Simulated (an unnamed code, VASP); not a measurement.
# One calculation of HfSeS4, two programs

The input INCAR:

```
PREC = Accurate
ENCUT = 600
EDIFF = 1E-6
ISMEAR = 0
SIGMA = 0.1
LREAL = False
LASPH = True
NELM = 80
ALGO = Normal
ISIF = 3
LWAVE = False
LCHARG = False
GGA = PE
IBRION = 2
NSW = 90
EDIFFG = -0.04
```

KPOINTS

```
Automatic mesh
0
Gamma
  4 4 4
```

The input POSCAR:

```
HfSeS4
1.0
    0.0000000000      4.0606563200      4.0606563200
    4.0606563200      0.0000000000      4.0606563200
    4.0606563200      4.0606563200      0.0000000000
Hf Se S
1 1 4
Direct
    0.7500000000      0.7500000000      0.7500000000
    0.0000000000      0.0000000000      0.0000000000
    0.8765038300      0.3744987200      0.3744987200
    0.3744987200      0.3744987200      0.3744987200
    0.3744987200      0.8765038300      0.3744987200
    0.3744987200      0.3744987200      0.8765038300
```

Input for the unnamed code:

```yaml
crystal:
  lattice:
    - [0.0, 4.06065632, 4.06065632]
    - [4.06065632, 0.0, 4.06065632]
    - [4.06065632, 4.06065632, 0.0]
  atoms:
    - { symbol: Hf, position: [0.75, 0.75, 0.75] }
    - { symbol: Se, position: [0.0, 0.0, 0.0] }
    - { symbol: S, position: [0.87650383, 0.37449872, 0.37449872] }
    - { symbol: S, position: [0.37449872, 0.37449872, 0.37449872] }
    - { symbol: S, position: [0.37449872, 0.87650383, 0.37449872] }
    - { symbol: S, position: [0.37449872, 0.37449872, 0.87650383] }
basis:
  ecutwfc: 420
kpoints:
  mp_grid: { grid: [4, 4, 4] }
hamiltonian:
  xc: pbe
scf:
  occupations: { method: gaussian, width: 0.1 }
  lower_state_search: "off"
output:
  forces: true
  stress: true
  eigenvalues: true
relax:
  adjacent_minimum: "off"
  f_tol: 0.04
  max_steps: 70
  cell: { stress_tol: 0.4 }
```

Change from the starting cell: species swapped into the ZrCu4Ag type (F-43m, No. 216).

Alike in both runs: task relaxation of cell and atoms; functional PBE; k mesh 4 × 4 × 4; occupations gaussian, width 0.1 eV; no spin polarisation.

|  | VASP | unnamed code |
| --- | --- | --- |
| version | VASP 6.6.1 | unnamed code |
| potentials or method | VASP PAW PBE potentials, release 64 (Hf_pv, Se, S), cutoff 600 eV | scalar-relativistic, plane waves, PAW |
| valence electrons in the cell | 40 | 66 |

The unnamed code gave:

```
gap on the k mesh at the Fermi level, each at its own relaxed structure (eV) : none
relaxed volume (Å³/atom)                                                     : 17.11
relaxed cell length with the largest relative difference (Å)                 : 5.255
```

Q: Which values does VASP return?

A: gap on the k mesh at the Fermi level, each at its own relaxed structure (eV): none; relaxed volume (Å³/atom): 17.12; relaxed cell length with the largest relative difference (Å): 5.257.

A gap of «none» marks a metal or a gap that the smearing closes. VASP's potentials hold 40 valence electrons a cell and the unnamed code's 66, so a difference there can come from the potentials and not from the codes.

Neither program's run includes spin-orbit coupling. Noted on VASP's run: the volume moved by over 15 %.

Time and hardware:

- unnamed code: 22 s of wall time on 1 thread of an Intel Xeon Platinum 8375C (Ice Lake), started by `dft run input.yaml --threads 1 --pin off --max-ram 2560MiB --backend cpu --events-out ev --progress --plain --runs-dir out`.

Each run was timed once on a host shared with other jobs, which can slow it. The unnamed code's time covers its whole relaxation, of 6 steps. The unnamed code was a development build. These times show the scale of the cost.
